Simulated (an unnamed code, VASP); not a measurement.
Al2GaSb3 in VASP and in the unnamed code

```
Al Ga Sb
1.0
     4.57813    0.00000    0.00000
    -2.28906    3.96478    0.00000
     0.00000    0.00000    7.58371
Al Ga Sb
2 1 3
Cartesian
  0.0000 2.6432 5.5398
  0.0000 2.6432 1.9858
  0.0000 0.0000 4.0620
  2.2891 1.3216 3.6236
  2.2891 1.3216 0.3378
  0.0000 0.0000 7.2021
```

Change from the starting cell: species swapped into the Ho2Ga3Cu type (P3m1, No. 156).

Alike in both runs: task relaxation of cell and atoms; functional PBE; k mesh 6 × 6 × 2; occupations gaussian, width 0.1 eV; no spin polarisation.

|  | VASP | unnamed code |
| --- | --- | --- |
| version | VASP 6.6.1 | unnamed code |
| potentials or method | VASP PAW PBE potentials, release 64 (Al, Ga_d, Sb_d_GW) | scalar-relativistic, plane waves, PAW |
| plane-wave cutoff (eV) | 500 | 420 |
| valence electrons in the cell | 64 | 64 |

```csv
,VASP,unnamed code,unnamed code less VASP
"gap on the k mesh at the Fermi level, each at its own relaxed structure (eV)",none,none,-
relaxed volume (Å³/atom),23.32,24.63,+1.308
relaxed length of the cell vector where the two differ most in proportion (Å),6.681,9.914,+3.2327
```

A gap of «none» marks a metal or a gap that the smearing closes. One of these differences is far larger than is usual between the two programs; its cause wasn't traced.

The k mesh is coarse, so the values compare programs but aren't converged. Spin-orbit coupling is off throughout.

Cost of the runs:

- unnamed code: 270 s of wall time on 1 thread of an Arm Neoverse V2, started by `dft run input.yaml --threads 1 --pin off --max-ram 2560MiB --backend cpu --events-out ev --progress --plain --runs-dir out`.

Each time is that of a single run on a host shared with other jobs, which can slow it. The unnamed code's time covers its whole relaxation, of 38 steps. The unnamed code was a development build.
